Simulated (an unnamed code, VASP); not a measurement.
CdSe: VASP beside the unnamed code

POSCAR

```
CdSe
1.0
    0.0000000000      3.0677809650      3.0677809650
    3.0677809650      0.0000000000      3.0677809650
    3.0677809650      3.0677809650      0.0000000000
Cd Se
1 1
Direct
    0.0000000000      0.0000000000      0.0000000000
    0.2500000000      0.2500000000      0.2500000000
```

File INCAR.step1:

```
ALGO = Normal ; EDIFF = 1E-5
ENCUT = 520 ; GGA = PE
ISIF = 2 ; ISMEAR = 0
LASPH = T ; LCHARG = F
LREAL = F ; LWAVE = T
NBANDS = 16 ; NELM = 60
PREC = Accurate ; SIGMA = 0.01
```

The input INCAR.step2:

```
ALGO = Normal ; EDIFF = 1E-6
ENCUT = 520 ; GGA = PE
HFSCREEN = 0.2079 ; ISIF = 2
ISMEAR = 0 ; ISTART = 1
LASPH = T ; LCHARG = F
LHFCALC = T ; LREAL = F
LWAVE = F ; NBANDS = 16
NELM = 60 ; PREC = Accurate
PRECFOCK = Normal ; SIGMA = 0.01
```

KPOINTS

```
k-points
0
Gamma
  6 6 6
```

Input for the unnamed code:

```yaml
crystal:
  lattice:
    - [0.0, 3.067780965, 3.067780965]
    - [3.067780965, 0.0, 3.067780965]
    - [3.067780965, 3.067780965, 0.0]
  atoms:
    - { symbol: Cd, position: [0.0, 0.0, 0.0] }
    - { symbol: Se, position: [0.25, 0.25, 0.25] }
kpoints:
  mp_grid: { grid: [6, 6, 6] }
  band_path:
    path:
      - [0.0, 0.0, 0.0]
      - [-0.5, -0.5, 0.0]
      - [-0.375, -0.375, 0.25]
      - [-0.375, 0.0, 0.375]
      - [0.0, 0.0, 0.5]
      - [-0.5, -0.25, 0.25]
    npoints: 1
hamiltonian:
  xc: hse06
scf:
  occupations: { method: fixed }
  n_extra_bands: 4
output:
  forces: true
  stress: true
  eigenvalues: true
  write_density: true
  write_potential: true
  elf: true
  volumetric_format: npy
```

Alike in both runs: task single point; functional HSE06; k mesh 6 × 6 × 6; no spin polarisation.

```csv
,VASP,unnamed code
version,VASP 6.6.1,unnamed code
potentials or method,"VASP PAW PBE potentials, release 64 (Cd, Se)","plane waves, PAW"
plane-wave cutoff (eV),520,420
occupations,"gaussian, width 0.01 eV",fixed
valence electrons in the cell,18,36
```

|  | VASP | unnamed code | unnamed code less VASP |
| --- | --- | --- | --- |
| gap on the k mesh at the Fermi level (eV) | 1.49 | 1.48 | -0.003 |
| pressure (GPa) | 0.4 | 0.2 | -0.16 |

VASP's potentials hold 18 valence electrons a cell and the unnamed code's 36, so a difference there can come from the potentials and not from the codes. The unnamed code's warnings: stress exchange threshold loose, stress scf threshold loose.

Time and hardware:

|  | VASP | unnamed code |
| --- | --- | --- |
| wall time | not given | 53 s |
| run on | 1 core | 4 threads |
| processor | Intel Xeon Platinum 8259CL (Skylake/Cascade Lake) | Intel Xeon at 2.7 GHz |
| launch command | `mpirun -np 1 vasp_std > vasp.out` | `dft run input.yaml --threads 4 --pin off --max-ram 4608MiB --backend cpu --events-out ev --progress --plain --runs-dir out` |

Each run was timed once on a shared host, so it is rough. A run may also have computed things that aren't shown. The unnamed code was a development build. These times show the scale of the cost.
